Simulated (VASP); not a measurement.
The system is AgI.

```xyz
2
Lattice="0.0000 3.2579 3.2579 3.2579 0.0000 3.2579 3.2579 3.2579 0.0000" Properties=species:S:1:pos:R:3 pbc="T T T"
I     4.8869    4.8869    4.8869
Ag    0.0000    0.0000    0.0000
```

Base run:

* Program: VASP 6.6.1
* Functional: r2SCAN
* Potentials or basis: VASP PAW PBE potentials, release 64 (I, Ag)
* Cutoff: 550 eV
* k mesh: 7 × 7 × 7
* Occupations: fermi-dirac, width 0.05 eV
* Spin: no spin polarisation

Its results: band gap on the k mesh 1.79 eV; pressure 0.8 GPa.

The run is repeated on the same cell with these changes: functional from r2SCAN to PBEsol; cutoff from 550 eV to 500 eV. What comes out?

Band gap on the k mesh 1.20 eV; pressure -1.0 GPa.

Caveats: the PAW data sets were made with another functional, which shifts forces and pressure a little; spin-orbit coupling is left out, which moves the levels of the heavy elements.

Wall time of the runs with 2 atoms in the input: PBEsol single point, 18 s; r2SCAN single point, 72 s. They ran on one MPI rank of Intel Xeon Platinum 8488C (Sapphire Rapids). This isn't a like-for-like benchmark. The hosts were shared with other jobs, which can slow a run.
